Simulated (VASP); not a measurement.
## Te2Pb: single point with PBE

Te2Pb:

```
Pb Te
1.0
     2.11419    1.27715    6.15731
    -2.21685    1.29181    6.19013
    -0.03864   -2.52446    6.16477
Pb Te
1 2
Direct
  0.98054 0.95669 0.06512
  0.22833 0.24249 0.19243
  0.79114 0.80083 0.74245
```

This cell differs from its parent crystal: atoms moved at random and the cell strained at random.

```
Program             : VASP 6.6.1
Task                : single point
Functional          : PBE
Potentials or basis : VASP PAW PBE potentials, release 64 (Pb_d, Te)
Cutoff              : 520 eV
k mesh              : 10 × 10 × 10
Occupations         : gaussian, width 0.05 eV
Spin                : no spin polarisation
```

- Pressure: 1.1 GPa
- Largest force: 0.665 eV/Å
- Band gap on the k mesh: zero (bands 13 and 14 overlap by 0.72 eV)

Forces in eV/Å, atoms in the order of the input:
```
Pb  -0.066  0.625 -0.218
Te   0.022 -0.171  0.609
Te   0.043 -0.454 -0.392
```

Stress tensor (GPa, compression positive):
```
 0.46  0.15 -0.27
 0.15  1.27 -1.09
-0.27 -1.09  1.65
```

Levels at points of the mesh, in eV from the Fermi level:
```
           k point  band 9  band 10  band 11  band 12  band 13  band 14  band 15  band 16  band 17  band 18
(0.00, 0.00, 0.00)   -1.81    -1.57    -1.28    -1.08    -0.23    -0.09     2.58     2.62     3.67     5.93
(0.50, 0.00, 0.00)   -4.58    -3.04    -2.55    -2.51    -0.98     0.43     1.82     4.01     4.33     6.16
(0.00, 0.50, 0.00)   -4.56    -3.09    -2.51    -2.47    -1.08     0.55     1.78     4.16     4.23     6.13
(0.50, 0.50, 0.00)   -4.62    -2.92    -2.72    -1.26     0.02     0.36     1.94     2.45     4.03     4.25
(0.00, 0.00, 0.50)   -4.54    -3.03    -2.46    -2.38    -1.15     0.69     1.85     4.10     4.32     5.89
(0.50, 0.00, 0.50)   -4.57    -2.96    -2.74    -1.25    -0.01     0.30     1.83     2.19     4.12     4.31
(0.00, 0.50, 0.50)   -4.54    -3.00    -2.75    -1.40    -0.04     0.27     1.85     2.10     4.28     4.39
(0.50, 0.50, 0.50)   -2.83    -1.81    -1.71    -0.14    -0.08     1.23     2.23     2.89     3.10     4.35
```

Run time: 22 min on 1 × NVIDIA H100 80GB with 1 thread of Intel(R) Xeon(R) Platinum 8481C CPU @ 2.70GHz (Sapphire Rapids), with other jobs on the host, peak memory 2 GiB.

Caveat: the cell differs from its parent crystal (atoms moved at random and the cell strained at random); semilocal functionals underestimate gaps, and a narrow one can read as zero; spin-orbit coupling is left out, which moves the levels of the heavy elements.
